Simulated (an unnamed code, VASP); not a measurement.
## Ga4ICl3: VASP beside the unnamed code

```
CELL_PARAMETERS angstrom
-3.48027 3.48027 3.48027
3.48027 -3.48027 3.48027
3.48027 3.48027 -3.48027
ATOMIC_POSITIONS crystal
Ga 0.50000 0.50000 0.50000
Ga 0.00000 0.00000 0.50000
Ga 0.00000 0.50000 0.00000
Ga 0.50000 0.00000 0.00000
I 0.00000 0.00000 0.00000
Cl 0.50000 0.50000 0.00000
Cl 0.50000 0.00000 0.50000
Cl 0.00000 0.50000 0.50000
```

Alike in both runs: task relaxation of cell and atoms; functional PBE; k mesh 4 × 4 × 4; occupations gaussian, width 0.1 eV; no spin polarisation.

|  | VASP | unnamed code |
| --- | --- | --- |
| version | VASP 6.6.1 | unnamed code |
| potentials or method | VASP PAW PBE potentials, release 64 (Ga_d, I, Cl), cutoff 600 eV | scalar-relativistic, plane waves, PAW |
| valence electrons in the cell | 80 | 90 |

|  | VASP | unnamed code | unnamed code less VASP |
| --- | --- | --- | --- |
| gap on the k mesh at the Fermi level, each at its own relaxed structure (eV) | 1.24 | 1.18 | -0.055 |
| relaxed volume (Å³/atom) | 27.31 | 26.90 | -0.412 |
| relaxed length of the cell vector where the two differ most in proportion (Å) | 6.572 | 6.539 | -0.0332 |

VASP's potentials hold 80 valence electrons a cell and the unnamed code's 90, so a difference there can come from the potentials and not from the codes.

Neither program's run includes spin-orbit coupling. Noted on VASP's run: the volume moved by over 15 %.

How long it took:

- unnamed code: 32 s of wall time on 1 thread of an Intel Xeon Platinum 8259CL (Skylake/Cascade Lake), started by `dft run input.yaml --threads 1 --pin off --max-ram 2048MiB --backend cpu --events-out ev --progress --plain --runs-dir out`.

Each run was timed once on a shared host, so it is rough. The unnamed code's time covers its whole relaxation, of 5 steps. The unnamed code was a development build.
